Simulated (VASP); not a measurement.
# BN (P6_3/mmc) in VASP: relaxation of cell and atoms with LDA

Aim: the relaxation of cell and atoms of BN with LDA.

Everything below comes from runs of VASP 6.6.1. Logs are shortened: lines on timing, memory, paths and dates and some standing lists are left out, and cuts for length are marked.

## Step 1: The cell of the first run

Symmetry: P6_3/mmc, No. 194, hexagonal system. Conventional cell: a = 2.507 Å, b = 2.507 Å, c = 6.671 Å, α = 90.00°, β = 90.00°, γ = 120.00°. Within 1.9 Å of B (site symmetry -6m2) lie 3 N at 1.45 Å. Within 1.9 Å of N (site symmetry -6m2) lie 3 B at 1.45 Å.

## Step 2: Relaxation of cell and atoms, LDA

Input file INCAR:

```
SYSTEM = BN
PREC = Accurate
ENCUT = 600
EDIFF = 1E-7
ISMEAR = 0
SIGMA = 0.01
LREAL = .FALSE.
LASPH = .TRUE.
NELM = 120
ALGO = Normal
ISIF = 3
LWAVE = .FALSE.
LCHARG = .FALSE.
GGA = CA
IBRION = 2
NSW = 80
EDIFFG = -0.002
GGA_COMPAT = .FALSE.
NELMIN = 4
```

Input file KPOINTS:

```
regular mesh
0
G
  12 12 4
  0 0 0
```

Input file POSCAR:

```
BN
1.0
    2.5070000000      0.0000000000      0.0000000000
   -1.2535000000      2.1711256873      0.0000000000
    0.0000000000      0.0000000000      6.6710000000
B N
2 2
Direct
    0.3333333333      0.6666666667      0.0000000000
    0.6666666667      0.3333333333      0.5000000000
    0.6666666667      0.3333333333      0.0000000000
    0.3333333333      0.6666666667      0.5000000000
```

Potentials or basis: VASP PAW LDA potentials, release 64 (B, N).

Command:

```
cat potpaw_LDA.64/B/POTCAR potpaw_LDA.64/N/POTCAR > POTCAR
mpirun -np 1 vasp_std > vasp.out
```

OUTCAR:

```text
SYSTEM = BN
   PREC = Accurate
   ENCUT = 600
   EDIFF = 1E-7
   ISMEAR = 0
   LREAL = .FALSE.
   LASPH = .TRUE.
   NELM = 120
   ISIF = 3
   GGA = CA
   IBRION = 2
   NSW = 80
   EDIFFG = -0.002
   NELMIN = 4

 ion  position               nearest neighbor table
   1  0.333  0.667  0.000-   3 1.45   3 1.45   3 1.45
   2  0.667  0.333  0.500-   4 1.45   4 1.45   4 1.45
   3  0.667  0.333  0.000-   1 1.45   1 1.45   1 1.45
   4  0.333  0.667  0.500-   2 1.45   2 1.45   2 1.45

  LATTYP: Found a hexagonal cell.
 ALAT       =     2.5070000000
 C/A-ratio  =     2.6609493418

  Lattice vectors:

 A1 = (   2.5070000000,   0.0000000000,   0.0000000000)
 A2 = (  -1.2535000000,   2.1711256873,   0.0000000000)
 A3 = (   0.0000000000,   0.0000000000,   6.6710000000)

Analysis of symmetry for initial positions (statically):
=====================================================================
 Subroutine PRICEL returns:
 Original cell was already a primitive cell.

 Routine SETGRP: Setting up the symmetry group for a
 hexagonal supercell.

 Subroutine GETGRP returns: Found 24 space group operations
 (whereof 12 operations were pure point group operations)
 out of a pool of 24 trial point group operations.

The static configuration has the point symmetry D_3h.
 The point group associated with its full space group is D_6h.

Analysis of symmetry for dynamics (positions and initial velocities):
=====================================================================
 Subroutine PRICEL returns:
 Original cell was already a primitive cell.

 Routine SETGRP: Setting up the symmetry group for a
 hexagonal supercell.

 Subroutine GETGRP returns: Found 24 space group operations
 (whereof 12 operations were pure point group operations)
 out of a pool of 24 trial point group operations.

The dynamic configuration has the point symmetry D_3h.
 The point group associated with its full space group is D_6h.

 Subroutine INISYM returns: Found 24 space group operations
 (whereof 12 operations are pure point group operations),
 and found     1 'primitive' translations

----------------------------------------------------------------------------------------

                                     Primitive cell

  volume of cell :      36.3103

  direct lattice vectors                    reciprocal lattice vectors
     2.507000000  0.000000000  0.000000000     0.398883127  0.230295281  0.000000000
    -1.253500000  2.171125687  0.000000000     0.000000000  0.460590562  0.000000000
     0.000000000  0.000000000  6.671000000     0.000000000  0.000000000  0.149902563

  length of vectors
     2.507000000  2.507000000  6.671000000     0.460590562  0.460590562  0.149902563

  position of ions in fractional coordinates (direct lattice)
     0.333333333  0.666666667  0.000000000
     0.666666667  0.333333333  0.500000000
     0.666666667  0.333333333  0.000000000
     0.333333333  0.666666667  0.500000000

  ion indices of the primitive-cell ions
   primitive index   ion index
                 1           1
                 2           2
                 3           3
                 4           4

----------------------------------------------------------------------------------------

 KPOINTS: regular mesh

Automatic generation of k-mesh.
 Grid dimensions read from file:
 generate k-points for:   12   12    4

 Generating k-lattice:

  Cartesian coordinates                     Fractional coordinates (reciprocal lattice)
     0.033240261  0.019191273  0.000000000     0.083333333  0.000000000  0.000000000
     0.000000000  0.038382547  0.000000000     0.000000000  0.083333333  0.000000000
     0.000000000  0.000000000  0.037475641     0.000000000  0.000000000  0.250000000

  Length of vectors
     0.038382547  0.038382547  0.037475641

  Shift w.r.t. Gamma in fractional coordinates (k-lattice)
     0.000000000  0.000000000  0.000000000

 Subroutine IBZKPT returns following result:
 ===========================================

 Found     57 irreducible k-points:

 Following reciprocal coordinates:
            Coordinates               Weight
  0.000000  0.000000  0.000000      1.000000
  0.083333 -0.000000  0.000000      6.000000
  0.166667 -0.000000  0.000000      6.000000
  0.250000  0.000000  0.000000      6.000000
  0.333333 -0.000000  0.000000      6.000000
  0.416667 -0.000000  0.000000      6.000000
[... 16 lines left out ...]
  0.250000  0.000000  0.250000     12.000000
  0.333333 -0.000000  0.250000     12.000000
 [... further k-points ...]
   k-points           NKPTS =     57   k-points in BZ     NKDIM =     57   number of bands    NBANDS=     12
   number of dos      NEDOS =    301   number of ions     NIONS =      4
   total plane-waves  NPLWV =  21600
   dimension x,y,z NGX =    20 NGY =   20 NGZ =   54
   dimension x,y,z NGXF=    40 NGYF=   40 NGZF=  108
   ions per type =               2   2
   NGX,Y,Z   is equivalent  to a cutoff of  13.26, 13.26, 13.46 a.u.
   NGXF,Y,Z  is equivalent  to a cutoff of  26.53, 26.53, 26.91 a.u.
 SYSTEM =  BN
   PREC   = accura    normal or accurate (medium, high low for compatibility)
   ISTART =      0    job   : 0-new  1-cont  2-samecut
   ICHARG =      2    charge: 1-file 2-atom 10-const
   ISPIN  =      1    spin polarized calculation?
   LNONCOLLINEAR =      F non collinear calculations
   LSORBIT =      F    spin-orbit coupling
   LASPH  =      T    aspherical Exc in radial PAW
   ENCUT  =  600.0 eV  44.10 Ry    6.64 a.u.   5.01  5.01 13.32*2*pi/ulx,y,z
   NELM   =    120;   NELMIN=  4; NELMDL= -5     # of ELM steps
   EDIFF  = 0.1E-06   stopping-criterion for ELM
   LREAL  =      F    real-space projection
   EDIFFG = -.2E-02   stopping-criterion for IOM
   NSW    =     80    number of steps for IOM
   IBRION =      2    ionic relax: 0-MD 1-quasi-New 2-CG
   NFREE  =      1    steps in history (QN), initial steepest desc. (CG)
   ISIF   =      3    stress and relaxation
   ISYM   =      2    0-nonsym 1-usesym 2-fastsym
   POTIM  = 0.5000    time-step for ionic-motion
   TEBEG  =    0.0;   TEEND  =   0.0 temperature during run
   PSTRESS=    0.0 pullay stress
   NELECT =      16.0000    total number of electrons
   NUPDOWN=      -1.0000    fix difference up-down
   EMIN   =  10.00;   EMAX   =-10.00  energy-range for DOS
   EFERMI =   0.00;   METHOD = LEGACY
   ISMEAR =     0;   SIGMA  =   0.01  broadening in eV -4-tet -1-fermi 0-gaus
   EFERMI_NEDOS =   21; number of points for ismear=-14 and -15
   IALGO  =     38    algorithm
   IMIX   =      4    mixing-type and parameters
     AMIX     =   0.40;   BMIX     =  1.00
     AMIX_MAG =   1.60;   BMIX_MAG =  1.00
  volume/ion in A,a.u.               =       9.08        61.26
  Fermi-wavevector in a.u.,A,eV,Ry     =   1.245771  2.354165 21.115485  1.551944
  Thomas-Fermi vector in A             =   2.379978
   LORBIT       =      0    0 simple, 1 ext, 2 COOP (PROOUT), +10 PAW based schemes
   GGA     = CA    functional components
   LHFCALC =     F    Hartree Fock is set to
   AEXX    =    0.0000 exact exchange contribution
   IVDW    =     0    specifies the selected vdW correction
   LEPSILON=     F    determine dielectric tensor
   LRPA    =     F    only Hartree local field effects (RPA)
 conjugate gradient relaxation of ions
 non-spin polarized calculation
 Gauss-broadening in eV      SIGMA  =   0.01
  energy-cutoff  :      600.00
  volume of cell :       36.31
 maximum number of plane-waves:      1233
 NGX is ok and might be reduce to    20

--------------------------------------- Ionic step        1  -------------------------------------------

 number of electron      16.0000002 magnetization

 Free energy of the ion-electron system (eV)
  ---------------------------------------------------
  ext. energy  EPLUGINS =         0.00000000
  ---------------------------------------------------
  free energy    TOTEN  =       -38.57305665 eV

  energy without entropy =      -38.57305665  energy(sigma->0) =      -38.57305665

------------------------ aborting loop because EDIFF is reached ----------------------------------------

  FORCE on cell =-STRESS in cart. coord.  units (eV):
  Direction    XX          YY          ZZ          XY          YZ          ZX
  --------------------------------------------------------------------------------------
  -------------------------------------------------------------------------------------
  Total       -1.6525531     -1.6525531     -0.2031566      0.0000000     -0.0000000      0.0000000
  in kB      -72.9181697    -72.9181697     -8.9641926      0.0000000     -0.0000000      0.0000000
  external PRESSURE =     -51.6001773 kB  Pullay stress =       0.0000000 kB
[... 95 lines left out ...]
  FREE ENERGIE OF THE ION-ELECTRON SYSTEM (eV)
  ---------------------------------------------------
  free  energy   TOTEN  =       -38.5845077790 eV

  energy  without entropy=      -38.5845077790  energy(sigma->0) =      -38.58450778

[... ionic steps 4 to 9 ...]

--------------------------------------- Ionic step       10  -------------------------------------------

 number of electron      16.0000000 magnetization

------------------------ aborting loop because EDIFF is reached ----------------------------------------
[... 71 lines left out ...]
--------------------------------------- Ionic step       12  -------------------------------------------

 number of electron      16.0000000 magnetization

 Free energy of the ion-electron system (eV)
  ---------------------------------------------------
  ext. energy  EPLUGINS =         0.00000000
  ---------------------------------------------------
  free energy    TOTEN  =       -38.58829067 eV

  energy without entropy =      -38.58829067  energy(sigma->0) =      -38.58829067

 E-fermi :   2.6231     XC(G=0): -10.7569

 val. band max:        2.5202312684   @ k =   0.3333   0.2500   0.0000
 cond. band min:       6.5455843254   @ k =   0.5000   0.0000   0.0000
 fundamental gap:      4.0253530570
 Fermi energy:         2.6231463815

 k-point     1 :       0.0000    0.0000    0.0000
  band No.  band energies     occupation
      1     -15.2373      2.00000
      2     -14.8400      2.00000
      3      -4.0745      2.00000
      4      -1.5146      2.00000
      5       1.1665      2.00000
      6       1.1665      2.00000
      7       1.2168      2.00000
      8       1.2168      2.00000
      9       7.6617      0.00000
     10      12.9859      0.00000
     11      14.0421      0.00000
     12      14.0421      0.00000
[... 331 lines left out ...]
 k-point    24 :       0.3333   -0.0000    0.2500
  band No.  band energies     occupation
      1     -13.1644      2.00000
      2     -12.9614      2.00000
      3      -4.3954      2.00000
      4      -4.3142      2.00000
      5      -1.1243      2.00000
      6      -1.0657      2.00000
      7      -0.9181      2.00000
      8       0.5543      2.00000
      9       9.2002      0.00000
     10       9.9406      0.00000
     11      11.5069      0.00000
     12      12.8477      0.00000

 [... further k-points ...]

------------------------ aborting loop because EDIFF is reached ----------------------------------------

  FORCE on cell =-STRESS in cart. coord.  units (eV):
  Direction    XX          YY          ZZ          XY          YZ          ZX
  --------------------------------------------------------------------------------------
  -------------------------------------------------------------------------------------
  Total        0.0000709      0.0000709      0.0003297      0.0000000      0.0000000      0.0000000
  in kB        0.0032881      0.0032881      0.0153000      0.0000000      0.0000000      0.0000000
  external PRESSURE =       0.0072921 kB  Pullay stress =       0.0000000 kB
[... 19 lines left out ...]
  FREE ENERGIE OF THE ION-ELECTRON SYSTEM (eV)
  ---------------------------------------------------
  free  energy   TOTEN  =       -38.5882906651 eV

  energy  without entropy=      -38.5882906651  energy(sigma->0) =      -38.58829067

 reached required accuracy - stopping structural energy minimisation
```

Wall time 2.3 min (1 thread of Intel Xeon 8481C, shared host); peak memory 0.15 GiB.

Results:

```yaml
Free_energy: -38.5883 eV
Relaxed_volume: 8.63 Å³/atom
Relaxed_cell: a = 2.490 Å, b = 2.490 Å, c = 6.430 Å, α = 90.00°, β = 90.00°, γ = 120.00°
Space_group_after_relaxing_to_0.1_Å: P6_3/mmc (No. 194)
Energy_gained_by_relaxing: 3.8 meV/atom
Ionic_steps: 12
Pressure_after_relaxing: 0.0 GPa
Band_gap_on_the_k_mesh: 4.03 eV (least direct gap 4.43 eV)
```

Step by step:
| step | energy change (eV) | largest force (eV/Å) | pressure (GPa) | volume (Å³) |
| --- | --- | --- | --- | --- |
| 1 | 0.0000 | 0.0000 | -5.16 | 36.31 |
| 2 | 0.0331 | 0.0000 | 10.15 | 34.79 |
| 3 | -0.0115 | 0.0000 | -0.33 | 35.79 |
| 4 | -0.0115 | 0.0000 | -0.22 | 35.78 |
| 5 | -0.0118 | 0.0000 | -0.21 | 35.71 |
| 6 | -0.0129 | 0.0000 | -0.17 | 35.49 |
| 7 | -0.0145 | 0.0000 | -0.08 | 35.04 |
| 8 | -0.0148 | 0.0000 | 0.19 | 34.16 |
| 9 | -0.0152 | 0.0000 | 0.05 | 34.55 |
| 10 | -0.0152 | 0.0000 | 0.07 | 34.52 |
| 11 | -0.0151 | 0.0000 | -0.66 | 34.59 |
| 12 | -0.0152 | 0.0000 | 0.00 | 34.53 |

Final structure:
```cif
data_structure
_symmetry_space_group_name_H-M 'P 1'
_symmetry_Int_Tables_number 1
_cell_length_a 2.4902
_cell_length_b 2.4902
_cell_length_c 6.4300
_cell_angle_alpha 90.000
_cell_angle_beta 90.000
_cell_angle_gamma 120.000
_cell_volume 34.53
loop_
_atom_site_label
_atom_site_type_symbol
_atom_site_fract_x
_atom_site_fract_y
_atom_site_fract_z
_atom_site_occupancy
B1 B 0.33333 0.66667 0.00000 1
B2 B 0.66667 0.33333 0.50000 1
N1 N 0.66667 0.33333 0.00000 1
N2 N 0.33333 0.66667 0.50000 1
```

Levels at points of the mesh, in eV from the valence-band top:
```csv
k point,band 4,band 5,band 6,band 7,band 8,band 9,band 10,band 11,band 12
"(0.00, 0.00, 0.00)",-4.03,-1.35,-1.35,-1.30,-1.30,5.14,10.47,11.52,11.52
"(0.50, 0.00, 0.00)",-8.89,-4.22,-4.13,-1.64,-0.40,4.03,5.68,9.63,10.06
"(0.00, 0.00, 0.50)",-5.47,-1.33,-1.33,-1.33,-1.33,7.76,7.76,11.60,11.60
"(0.50, 0.00, 0.50)",-8.94,-4.18,-4.18,-0.99,-0.99,4.55,4.55,10.07,10.07
```
